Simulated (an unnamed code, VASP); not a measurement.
# One calculation of Al2O3, two programs

```
CELL_PARAMETERS angstrom
2.37957 1.37385 4.33164
-2.37957 1.37385 4.33164
0.00000 -2.74769 4.33164
ATOMIC_POSITIONS crystal
Al 0.85192 0.85192 0.85192
Al 0.64808 0.64808 0.64808
Al 0.14808 0.14808 0.14808
Al 0.35192 0.35192 0.35192
O 0.05947 0.43366 0.76341
O 0.75309 0.04643 0.45702
O 0.44670 0.74005 0.06979
O 0.94670 0.54643 0.26341
O 0.25309 0.93366 0.56979
O 0.55947 0.24005 0.95702
```

Change from the starting cell: all O atoms moved +0.062 Å, as atom 5 towards its neighbour atom 3 (Al) at 1.856 Å.

Alike in both runs: task single point; functional r2SCAN; k mesh 6 × 6 × 6; occupations gaussian, width 0.05 eV; no spin polarisation.

|  | VASP | unnamed code |
| --- | --- | --- |
| version | VASP 6.6.1 | unnamed code |
| potentials or method | VASP PAW PBE potentials, release 64 (Al, O), cutoff 660 eV | scalar-relativistic, plane waves, PAW |
| valence electrons in the cell | 48 | 48 |

The unnamed code gave:

- gap on the k mesh at the Fermi level (eV): 7.11
- least direct gap on the mesh (eV): 7.11
- pressure (GPa): 0.6
- traceless stress, the component that is largest in VASP (GPa): -0.41
- rms of the force components (eV/Å): 0.377

Task: Estimate VASP's values.

Result: gap on the k mesh at the Fermi level (eV): 7.14; least direct gap on the mesh (eV): 7.14; pressure (GPa): -0.3; traceless stress, the component that is largest in VASP (GPa): -0.42; rms of the force components (eV/Å): 0.385.

VASP's potentials were made for PBE, not for r2SCAN. Atom by atom the forces differ by 0.014 eV/Å (rms over components).

Time and hardware:

|  | VASP | unnamed code |
| --- | --- | --- |
| wall time | not given | 13 s |
| run on | 1 core | 2 threads |
| processor | Intel Xeon 8259CL | AMD EPYC 9R45 (Zen 5) |
| launch command | `mpirun -np 1 vasp_std > vasp.out` | `dft run input.yaml --threads 2 --pin off --max-ram 5120MiB --backend cpu --events-out ev --progress --plain --runs-dir out` |

Each time is that of a single run on a host shared with other jobs, which can slow it. A time includes anything else that the run computed. The unnamed code was a development build.
